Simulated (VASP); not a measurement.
# Ga in VASP: a series of runs, part 2 of 2

VASP 6.6.1.

### 4 Electric field gradients, PBE (equal xy, yz and zx shear strains of +2 %)

The input, INCAR:

```
SYSTEM = Ga
  PREC = Accurate
  ENCUT = 520
  EDIFF = 1E-8
  ISMEAR = -1
  SIGMA = 0.05
  LREAL = .FALSE.
  LASPH = .TRUE.
  NELM = 80
  ALGO = Normal
  ISIF = 2
  LWAVE = .FALSE.
  LCHARG = .FALSE.
  GGA = PE
  LEFG = .TRUE.
  NBANDS = 12
```

The input, KPOINTS:

```
Automatic mesh
0
G
  14 14 16
  0 0 0
```

The input, POSCAR:

```
Ga
1.0
   -1.3676700000      1.4122500000      2.2290000000
    1.4122500000     -1.3676700000      2.2290000000
    1.3957500000      1.3957500000     -2.2009200000
Ga
1
Direct
    0.0000000000      0.0000000000      0.0000000000
```

Potentials or basis: VASP PAW PBE potentials, release 64 (Ga_d).

Run with:

```console
> cat potpaw_PBE.64/Ga_d/POTCAR > POTCAR
> mpirun -np 1 vasp_std > vasp.out
```

OUTCAR:

```text
SYSTEM = Ga
   PREC = Accurate
   ENCUT = 520
   EDIFF = 1E-8
   ISMEAR = -1
   LREAL = .FALSE.
   LASPH = .TRUE.
   NELM = 80
   ISIF = 2
   GGA = PE

 ion  position               nearest neighbor table
   1  0.000  0.000  0.000-

  Warning from LATTYP: Got some problem with cell dimensions!
  Tried to take original basis but could not verify dimensions!
  LATTYP: Found a base centered monoclinic cell.
 ALAT       =     4.0112159601
 B/A-ratio  =     0.9801019455
 C/A-ratio  =     0.7370326917
 COS(beta)  =    -0.6571784510

  Lattice vectors:

 A1 = (  -0.0280800000,  -2.8080000000,  -0.0280800000)
 A2 = (  -2.8080000000,  -0.0280800000,  -0.0280800000)
 A3 = (   1.3957500000,   1.3957500000,  -2.2009200000)

Analysis of symmetry for initial positions (statically):
=====================================================================
 Subroutine PRICEL returns:
 Original cell was already a primitive cell.

 Routine SETGRP: Setting up the symmetry group for a
 base centered monoclinic supercell.

 Subroutine GETGRP returns: Found  4 space group operations
 (whereof  4 operations were pure point group operations)
 out of a pool of  4 trial point group operations.

The static configuration has the point symmetry C_2h.

Analysis of symmetry for dynamics (positions and initial velocities):
=====================================================================
 Subroutine PRICEL returns:
 Original cell was already a primitive cell.

 Routine SETGRP: Setting up the symmetry group for a
 base centered monoclinic supercell.

 Subroutine GETGRP returns: Found  4 space group operations
 (whereof  4 operations were pure point group operations)
 out of a pool of  4 trial point group operations.

[... 159 lines left out ...]
      5      -8.5320      2.00000
      6      -5.3664      2.00000
      7      18.9372      0.00000
      8      19.1769      0.00000
      9      19.7004      0.00000
     10      22.4764      0.00000
     11      22.7371      0.00000
     12      23.3416      0.00000
[... 331 lines left out ...]
 k-point    24 :       0.2857    0.1429    0.0000
  band No.  band energies     occupation
      1      -8.7749      2.00000
      2      -8.7436      2.00000
      3      -8.6642      2.00000
      4      -8.5664      2.00000
      5      -8.5501      2.00000
      6      -2.0209      2.00000
      7       7.6481      0.00000
      8      13.0418      0.00000
      9      15.7323      0.00000
     10      20.4383      0.00000
     11      22.1685      0.00000
     12      24.9328      0.00000

 [... further k-points ...]
[... 5 lines left out ...]
  --------------------------------------------------------------------------------------
  -------------------------------------------------------------------------------------
  Total        0.5093829      0.5093829      0.4242311     -0.0040415     -0.0277951     -0.0277951
  in kB       46.4493961     46.4493961     38.6846129     -0.3685341     -2.5345706     -2.5345650
  external PRESSURE =      43.8611350 kB  Pullay stress =       0.0000000 kB

 VOLUME and BASIS-vectors are now :
 -----------------------------------------------------------------------------
  energy-cutoff  :      520.00
  volume of cell :       17.57
      direct lattice vectors                 reciprocal lattice vectors
    -1.367670000  1.412250000  2.229000000    -0.005748081  0.353974501  0.220833572
     1.412250000 -1.367670000  2.229000000     0.353974501 -0.005748081  0.220833572
     1.395750000  1.395750000 -2.200920000     0.352669198  0.352669198 -0.007053384

 POSITION                                       TOTAL-FORCE (eV/Angst)
 -----------------------------------------------------------------------------------
      0.00000      0.00000      0.00000         0.000000      0.000000      0.000000
 -----------------------------------------------------------------------------------
    total drift:                                0.000000      0.000000     -0.000000

  FREE ENERGIE OF THE ION-ELECTRON SYSTEM (eV)
  ---------------------------------------------------
  free  energy   TOTEN  =        -2.8721729243 eV

  energy  without entropy=       -2.8697060486  energy(sigma->0) =       -2.87093949

 Electric field gradients (V/A^2)
---------------------------------------------------------------------
 ion       V_xx      V_yy      V_zz      V_xy      V_xz      V_yz
---------------------------------------------------------------------
   1     -10.444   -10.444    20.888     0.051     2.713     2.713
---------------------------------------------------------------------

 Electric field gradients after diagonalization (V/A^2)
 (convention: |V_zz| > |V_xx| > |V_yy|)
----------------------------------------------------------------------
 ion       V_xx      V_yy      V_zz     asymmetry (V_yy - V_xx)/ V_zz
----------------------------------------------------------------------
   1     -10.857   -10.494    21.351       0.017
----------------------------------------------------------------------

           NMR quadrupolar parameters

 Cq : quadrupolar parameter    Cq=e*Q*V_zz/h
 eta: asymmetry parameters     (V_yy - V_xx)/ V_zz
 Q  : nuclear electric quadrupole moment in mb (millibarn)
----------------------------------------------------------------------
 ion       Cq(MHz)       eta       Q (mb)
----------------------------------------------------------------------
   1       0.052       0.017       1.000
----------------------------------------------------------------------
```

Wall time 65 s (1 thread of Intel Xeon Platinum 8488C (Sapphire Rapids), shared host); peak memory 0.29 GiB.

Results:

- Free energy: -2.8722 eV
- Pressure: 4.4 GPa
- Band gap on the k mesh: zero (an odd number of electrons rules out a gap without spin polarisation)
- Largest electric field gradient by atom: Ga +21.4 V/Å²

Stress tensor (GPa, compression positive):
```
 4.64 -0.04 -0.25
-0.04  4.64 -0.25
-0.25 -0.25  3.87
```

Electric field gradients, principal values (V/Å²):
```csv
atom,least,middle,greatest (by size)
1 Ga,-10.494,-10.857,21.351
```

Caveat: the cell differs from its parent crystal (equal xy, yz and zx shear strains of +2 %); the cell stands under pressure; without QUAD_EFG the Cq values of the log hold for a quadrupole moment of 1 mb, not for the nuclei.

### 5 Electric field gradients, PBE (17.75 Å³/atom)

This run uses another cell than the first one, of 17.75 Å³/atom.

The input, INCAR:

```
PREC     = Accurate       # precision mode
ENCUT    = 400            # plane-wave cutoff, eV
EDIFF    = 1E-8           # SCF threshold, eV
ISMEAR   = -1             # smearing method
SIGMA    = 0.05           # smearing width, eV
LREAL    = F              # projectors in reciprocal space
LASPH    = T              # aspherical terms in the spheres
NELM     = 120            # most SCF steps
ALGO     = Normal         # electronic algorithm
ISIF     = 2              # what is computed and relaxed
LWAVE    = F              # write WAVECAR
LCHARG   = F              # write CHGCAR
GGA      = PE             # functional
LEFG     = T            
ISYM     = 0            
NBANDS   = 12             # bands
GGA_COMPAT= F
```

The input, KPOINTS:

```
Automatic mesh
0
Gamma
  14 14 16
```

The input, POSCAR:

```
Ga
1.0
   -1.4086644861      1.4086644861      2.2364053700
    1.4086644861     -1.4086644861      2.2364053700
    1.4086644861      1.4086644861     -2.2364053700
Ga
1
Direct
    0.0000000000      0.0000000000      0.0000000000
```

Potentials or basis: VASP PAW PBE potentials, release 64 (Ga_d).

Run with:

```console
> cat potpaw_PBE.64/Ga_d/POTCAR > POTCAR
> mpirun -np 1 vasp_std > vasp.out
```

OUTCAR:

```text
PREC = Accurate
   ENCUT = 400
   EDIFF = 1E-8
   ISMEAR = -1
   LREAL = F
   LASPH = T
   NELM = 120
   ISIF = 2
   GGA = PE
   ISYM = 0

 ion  position               nearest neighbor table
   1  0.000  0.000  0.000-

IMPORTANT INFORMATION: All symmetrisations will be switched off!
NOSYMM: (Re-)initialisation of all symmetry stuff for point group C_1.

----------------------------------------------------------------------------------------

                                     Primitive cell

  volume of cell :      17.7511

  direct lattice vectors                    reciprocal lattice vectors
    -1.408664486  1.408664486  2.236405370     0.000000000  0.354946124  0.223573064
     1.408664486 -1.408664486  2.236405370     0.354946124  0.000000000  0.223573064
     1.408664486  1.408664486 -2.236405370     0.354946124  0.354946124  0.000000000

  length of vectors
     2.995025918  2.995025918  2.995025918     0.419489769  0.419489769  0.501969623

  position of ions in fractional coordinates (direct lattice)
     0.000000000  0.000000000  0.000000000

  ion indices of the primitive-cell ions
   primitive index   ion index
                 1           1

----------------------------------------------------------------------------------------

 KPOINTS: Automatic mesh

Automatic generation of k-mesh.
 Grid dimensions read from file:
 generate k-points for:   14   14   16

 Generating k-lattice:

  Cartesian coordinates                     Fractional coordinates (reciprocal lattice)
     0.000000000  0.025353295  0.015969505     0.071428571  0.000000000  0.000000000
     0.025353295  0.000000000  0.015969505     0.000000000  0.071428571  0.000000000
     0.022184133  0.022184133  0.000000000     0.000000000  0.000000000  0.062500000

  Length of vectors
     0.029963555  0.029963555  0.031373101

  Shift w.r.t. Gamma in fractional coordinates (k-lattice)
     0.000000000  0.000000000  0.000000000

 -----------------------------------------------------------------------------
|                                                                             |
|           W    W    AA    RRRRR   N    N  II  N    N   GGGG   !!!           |
|           W    W   A  A   R    R  NN   N  II  NN   N  G    G  !!!           |
|           W    W  A    A  R    R  N N  N  II  N N  N  G       !!!           |
|           W WW W  AAAAAA  RRRRR   N  N N  II  N  N N  G  GGG   !            |
|           WW  WW  A    A  R   R   N   NN  II  N   NN  G    G                |
|           W    W  A    A  R    R  N    N  II  N    N   GGGG   !!!           |
|                                                                             |
|     Your reciprocal lattice and k-lattice belong to different lattice       |
|     classes:                                                                |
|                                                                             |
|        The reciprocal lattice is body-centered tetragonal,                  |
|        whereas your k-lattice is base-centered monoclinic.                  |
|                                                                             |
|     Results are often still useful ...                                      |
|                                                                             |
 -----------------------------------------------------------------------------

[... 75 lines left out ...]
  Fermi-wavevector in a.u.,A,eV,Ry     =   1.475641  2.788557 29.626911  2.177517
  Thomas-Fermi vector in A             =   2.590265
   LORBIT       =      0    0 simple, 1 ext, 2 COOP (PROOUT), +10 PAW based schemes
   GGA     = PE    functional components
   LHFCALC =     F    Hartree Fock is set to
   AEXX    =    0.0000 exact exchange contribution
   IVDW    =     0    specifies the selected vdW correction
   LEPSILON=     F    determine dielectric tensor
   LRPA    =     F    only Hartree local field effects (RPA)
 non-spin polarized calculation
  energy-cutoff  :      400.00
  volume of cell :       17.75
 maximum number of plane-waves:       341
   NGX =  9   NGY =  9   NGZ =  9

 number of electron      13.0000014 magnetization

 Free energy of the ion-electron system (eV)
  ---------------------------------------------------
  ext. energy  EPLUGINS =         0.00000000
  ---------------------------------------------------
  free energy    TOTEN  =        -2.87574830 eV

  energy without entropy =       -2.87305655  energy(sigma->0) =       -2.87440242

 E-fermi :   6.1620     XC(G=0): -11.3258

 val. band max:        6.1359106682   @ k =   0.0714  -0.3571   0.3125
 cond. band min:       6.1706806562   @ k =  -0.0714   0.3571   0.3750
 fundamental gap:      0.0347699881
 Fermi energy:         6.1619617950

 k-point     1 :       0.0000    0.0000    0.0000
  band No.  band energies     occupation
      1      -8.9138      2.00000
      2      -8.7847      2.00000
      3      -8.7845      2.00000
      4      -8.7624      2.00000
      5      -8.6258      2.00000
      6      -5.3846      2.00000
      7      19.0515      0.00000
      8      19.0516      0.00000
      9      19.0892      0.00000
     10      22.5034      0.00000
     11      22.5137      0.00000
     12      23.1563      0.00000
[... 331 lines left out ...]
 k-point    24 :       0.0714    0.1429    0.0000
  band No.  band energies     occupation
      1      -8.8886      2.00000
      2      -8.7965      2.00000
      3      -8.7646      2.00000
      4      -8.7346      2.00000
      5      -8.6368      2.00000
      6      -4.5319      2.00000
      7      13.6627      0.00000
      8      16.0349      0.00000
      9      18.1942      0.00000
     10      21.2975      0.00000
     11      21.9673      0.00000
     12      24.1555      0.00000

 [... further k-points ...]

------------------------ aborting loop because EDIFF is reached ----------------------------------------

  FORCE on cell =-STRESS in cart. coord.  units (eV):
  Direction    XX          YY          ZZ          XY          YZ          ZX
  --------------------------------------------------------------------------------------
  -------------------------------------------------------------------------------------
  Total        0.3819077      0.3819077      0.3165550     -0.0098076      0.0104836      0.0104836
  in kB       34.4701656     34.4701669     28.5715741     -0.8852162      0.9462246      0.9462233
  external PRESSURE =      32.5039689 kB  Pullay stress =       0.0000000 kB

 VOLUME and BASIS-vectors are now :
 -----------------------------------------------------------------------------
  energy-cutoff  :      400.00
  volume of cell :       17.75
      direct lattice vectors                 reciprocal lattice vectors
    -1.408664486  1.408664486  2.236405370     0.000000000  0.354946124  0.223573064
     1.408664486 -1.408664486  2.236405370     0.354946124  0.000000000  0.223573064
     1.408664486  1.408664486 -2.236405370     0.354946124  0.354946124  0.000000000

 POSITION                                       TOTAL-FORCE (eV/Angst)
 -----------------------------------------------------------------------------------
      0.00000      0.00000      0.00000         0.000000     -0.000000      0.000000
 -----------------------------------------------------------------------------------
    total drift:                                0.000000     -0.000000      0.000000

  FREE ENERGIE OF THE ION-ELECTRON SYSTEM (eV)
  ---------------------------------------------------
  free  energy   TOTEN  =        -2.8757482967 eV

  energy  without entropy=       -2.8730565493  energy(sigma->0) =       -2.87440242

 Electric field gradients (V/A^2)
---------------------------------------------------------------------
 ion       V_xx      V_yy      V_zz      V_xy      V_xz      V_yz
---------------------------------------------------------------------
   1      -9.943    -9.943    19.887     0.101     0.194     0.194
---------------------------------------------------------------------

 Electric field gradients after diagonalization (V/A^2)
 (convention: |V_zz| > |V_xx| > |V_yy|)
----------------------------------------------------------------------
 ion       V_xx      V_yy      V_zz     asymmetry (V_yy - V_xx)/ V_zz
----------------------------------------------------------------------
   1     -10.044    -9.845    19.889       0.010
----------------------------------------------------------------------

           NMR quadrupolar parameters

 Cq : quadrupolar parameter    Cq=e*Q*V_zz/h
 eta: asymmetry parameters     (V_yy - V_xx)/ V_zz
 Q  : nuclear electric quadrupole moment in mb (millibarn)
----------------------------------------------------------------------
 ion       Cq(MHz)       eta       Q (mb)
----------------------------------------------------------------------
   1       0.048       0.010       1.000
----------------------------------------------------------------------
```

Run time: 4.1 min. Hardware: 1 thread of Oxide Virtual Turin-like, shared host; peak memory 0.28 GiB.

Results:

```yaml
Free_energy: -2.8757 eV
Pressure: 3.3 GPa
Band_gap_on_the_k_mesh: zero (an odd number of electrons rules out a gap without spin polarisation)
Largest_electric_field_gradient_by_atom: Ga +19.9 V/Å²
```

Stress tensor (GPa, compression positive):
```
 3.45 -0.09  0.09
-0.09  3.45  0.09
 0.09  0.09  2.86
```

Levels at points of the mesh, in eV from the Fermi level:
| k point | band 2 | band 3 | band 4 | band 5 | band 6 | band 7 | band 8 | band 9 | band 10 | band 11 |
| --- | --- | --- | --- | --- | --- | --- | --- | --- | --- | --- |
| (0.00, 0.00, 0.00) | -14.95 | -14.95 | -14.92 | -14.79 | -11.55 | 12.89 | 12.89 | 12.93 | 16.34 | 16.35 |
| (0.50, 0.00, 0.00) | -15.04 | -14.93 | -14.75 | -14.71 | -4.98 | -4.27 | 8.67 | 11.81 | 12.76 | 15.57 |
| (0.00, 0.50, 0.00) | -15.04 | -14.93 | -14.75 | -14.71 | -4.98 | -4.27 | 8.67 | 11.81 | 12.76 | 15.57 |
| (0.50, 0.50, 0.00) | -15.13 | -14.75 | -14.75 | -14.64 | -2.25 | -1.38 | 4.10 | 5.01 | 8.16 | 8.18 |
| (0.00, 0.00, 0.50) | -15.13 | -14.75 | -14.75 | -14.64 | -2.25 | -1.38 | 4.10 | 5.01 | 8.16 | 8.18 |
| (0.50, 0.00, 0.50) | -15.04 | -14.93 | -14.75 | -14.71 | -4.98 | -4.27 | 8.67 | 11.81 | 12.76 | 15.57 |
| (0.00, 0.50, 0.50) | -15.04 | -14.93 | -14.75 | -14.71 | -4.98 | -4.27 | 8.67 | 11.81 | 12.76 | 15.57 |
| (0.50, 0.50, 0.50) | -15.13 | -14.72 | -14.72 | -14.72 | -3.86 | -3.66 | 6.50 | 6.50 | 9.73 | 10.53 |

Electric field gradients, principal values (V/Å²):
```csv
atom,least,middle,greatest (by size)
1 Ga,-9.845,-10.044,19.889
```

Caveat: the cell stands under pressure; without QUAD_EFG the Cq values of the log hold for a quadrupole moment of 1 mb, not for the nuclei.

### 6 Overview

```tsv
cell	cutoff (eV)	gap on the mesh (eV)	pressure (GPa)
a = 3.019 Å, angles 124.6, 124.6, 82.3°, 1 atom	520	none	3.1
a = 2.972, b = 2.972, c = 2.956 Å, angles 123.5, 123.5, 82.8°, 1 atom	520	none	4.4
a = 2.995 Å, angles 123.9, 123.9, 83.4°, 1 atom	400	none	3.3
```

Alike in all rows: task electric field gradients; level PBE; potentials or basis VASP PAW PBE potentials, release 64 (Ga_d); no spin polarisation; k mesh 14 × 14 × 16; smearing fermi-dirac 0.05 eV.

Caveats: the cell stands under pressure.

Absolute energies hang on the potentials; compare differences alone.

The gap in the log of VASP goes by the Fermi energy; the results here count the filled bands.